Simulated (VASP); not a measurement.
Wanted: the native input for a VASP 6.6.1 run.

```
Task                   : single point
Functional             : PBE
Potentials or basis    : VASP PAW PBE potentials, release 64 (Pb_d, S)
Cutoff                 : 500 eV
k mesh                 : 6 × 6 × 6
Occupations            : fermi-dirac, width 0.01 eV
Spin                   : no spin polarisation
Dipole correction      : no
Further INCAR settings : ALGO = Normal; EDIFF = 1e-06; NBANDS = 17
```

The structure of PbS lies in POSCAR:

```
PbS
1.0
    4.0830977221      0.0000000000      0.0000000000
    2.0415488610      3.5360663535      0.0000000000
    2.0415488610      1.1786887845      3.3338353297
Pb S
1 1
Direct
    0.0000000000      0.0000000000      0.0000000000
    0.5000000000      0.5000000000      0.5000000000
```

The input as run:

INCAR

```
SYSTEM = PbS
  PREC = Accurate
  ENCUT = 500
  EDIFF = 1E-6
  ISMEAR = -1
  SIGMA = 0.01
  LREAL = .False.
  LASPH = .True.
  NELM = 120
  ALGO = Normal
  ISIF = 2
  LWAVE = .False.
  LCHARG = .False.
  GGA = PE
  NBANDS = 17
  GGA_COMPAT = .False.
```

KPOINTS

```
Automatic mesh
0
Gamma
  6 6 6
  0 0 0
```

Potentials or basis: VASP PAW PBE potentials, release 64 (Pb_d, S).

The run is started by

```console
$ cat potpaw_PBE.64/Pb_d/POTCAR potpaw_PBE.64/S/POTCAR > POTCAR
$ mpirun -np 1 vasp_std > vasp.out
```

Results of the run:

```json
{
 "Pressure": "7.9 GPa",
 "Band gap on the k mesh": "0.03 eV"
}
```

Caveat: the cell stands under pressure; spin-orbit coupling is left out, which moves the levels of the heavy elements.

Wall time 16 s on 1 thread of Intel Xeon 8259CL (shared host), peak memory 0.17 GiB.
